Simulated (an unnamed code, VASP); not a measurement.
## Si2Ag: VASP beside the unnamed code

```
Si Ag
1.0
     4.03763   -4.20665    0.00000
     4.03763    4.20665    0.00000
     0.00000    0.00000    4.40382
Si Ag
4 2
Cartesian
  1.1800 1.1857 2.2019
  6.8953 -1.1857 2.2019
  1.1800 -1.1857 2.2019
  6.8953 1.1857 2.2019
  2.0188 2.1033 0.0000
  2.0188 -2.1033 0.0000
```

Alike in both runs: functional PBE; k mesh 4 × 4 × 4; occupations gaussian, width 0.1 eV; no spin polarisation.

The unnamed code relaxed the structure, and its values are those at the end. VASP's run is a single point on that final structure, the one shown.

|  | VASP | unnamed code |
| --- | --- | --- |
| version | VASP 6.6.1 | unnamed code |
| potentials or method | VASP PAW PBE potentials, release 64 (Si, Ag) | scalar-relativistic, plane waves, PAW |
| plane-wave cutoff (eV) | 520 | 420 |
| valence electrons in the cell | 38 | 54 |

```csv
,VASP,unnamed code,unnamed code less VASP
gap on the k mesh at the Fermi level (eV),none,none,-
pressure (GPa),0.0,0.0,+0.04
rms of the force components (eV/Å),0.007,0.008,+0.0010
```

A gap of «none» marks a metal or a gap that the smearing closes. VASP's potentials hold 38 valence electrons a cell and the unnamed code's 54, so a difference there can come from the potentials and not from the codes.

Cost of the runs:

|  | VASP | unnamed code |
| --- | --- | --- |
| wall time | not given | 166 s |
| run on | 1 core | 1 thread |
| processor | virtual AMD Turin | Arm Neoverse V1 |
| launch command | `mpirun -np 1 vasp_std > vasp.out` | `dft run input.yaml --threads 1 --pin off --max-ram 2560MiB --backend cpu --events-out ev --progress --plain --runs-dir out` |

Each run was timed once on a shared host, so it is rough. The unnamed code's time covers its whole relaxation, of 27 steps. The unnamed code was a development build. These times show the scale of the cost.
